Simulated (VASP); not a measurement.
## GeMo: relaxation of cell and atoms with PBE

GeMo:

```xyz
4
Lattice="3.1683 0.0000 0.0000 -1.5841 2.7438 0.0000 0.0000 0.0000 7.3556" Properties=species:S:1:pos:R:3 pbc="T T T"
Ge    0.0000    1.8292    1.8389
Ge    1.5841    0.9146    5.5167
Mo    0.0000    0.0000    0.0000
Mo    0.0000    0.0000    3.6778
```

```
Program                : VASP 6.6.1
Task                   : relaxation of cell and atoms
Functional             : PBE
Potentials or basis    : VASP PAW PBE potentials, release 64 (Ge_d, Mo_sv)
Cutoff                 : 500 eV
k mesh                 : 18 × 18 × 6
Occupations            : gaussian, width 0.1 eV
Spin                   : no spin polarisation
Dipole correction      : no
Further INCAR settings : ALGO = Normal; EDIFF = 1e-07; IBRION = 2; EDIFFG = -0.01; NSW = 100; ISIF = 3
```

```
Relaxed volume                        : 16.08 Å³/atom
Relaxed cell                          : a = 3.199 Å, b = 3.199 Å, c = 7.259 Å, α = 90.00°, β = 90.00°, γ = 120.00°
Space group after relaxing (to 0.1 Å) : P6_3/mmc (No. 194)
Energy gained by relaxing             : 1.4 meV/atom
Ionic steps                           : 9
Pressure after relaxing               : 0.0 GPa
Band gap on the k mesh                : zero (bands 28 and 29 overlap by 0.64 eV)
```

Step by step:
```csv
step,energy change (eV),largest force (eV/Å),pressure (GPa),volume (Å³)
1,0.0000,0.0000,0.37,63.94
2,-0.0029,0.0000,-0.39,64.29
3,-0.0036,0.0000,-0.96,64.54
4,-0.0049,0.0000,-0.66,64.48
5,-0.0057,0.0000,-0.26,64.40
6,-0.0057,0.0000,-0.19,64.39
7,-0.0057,0.0000,-0.14,64.38
8,-0.0057,0.0000,-0.08,64.35
9,-0.0057,0.0000,-0.04,64.33
```

Final structure:
```yaml
crystal:
  lattice:
    - [3.19905, 0.00000, 0.00000]
    - [-1.59953, 2.77046, 0.00000]
    - [0.00000, 0.00000, 7.25854]
  atoms:
    - { symbol: Ge, position: [0.33333, 0.66667, 0.25000] }
    - { symbol: Ge, position: [0.66667, 0.33333, 0.75000] }
    - { symbol: Mo, position: [0.00000, 0.00000, 0.00000] }
    - { symbol: Mo, position: [0.00000, 0.00000, 0.50000] }
```

Levels at points of the mesh, in eV from the Fermi level:
```csv
k point,band 24,band 25,band 26,band 27,band 28,band 29,band 30,band 31,band 32,band 33
"(0.00, 0.00, 0.00)",-1.54,-0.71,-0.71,0.01,0.01,0.01,0.26,0.83,0.83,5.40
"(0.50, 0.00, 0.00)",-2.64,-2.13,-1.98,-1.22,0.25,1.19,2.13,2.20,2.42,3.37
"(0.00, 0.00, 0.50)",-1.14,-1.14,-1.14,-0.12,-0.12,0.33,0.33,0.33,0.33,6.99
"(0.50, 0.00, 0.50)",-3.08,-1.69,-1.69,-1.22,-1.22,2.16,2.16,2.33,2.33,5.03
```

Wall time 17 min on 1 thread of AMD EPYC 7R13 Processor (Zen 3) (shared host), peak memory 0.34 GiB.
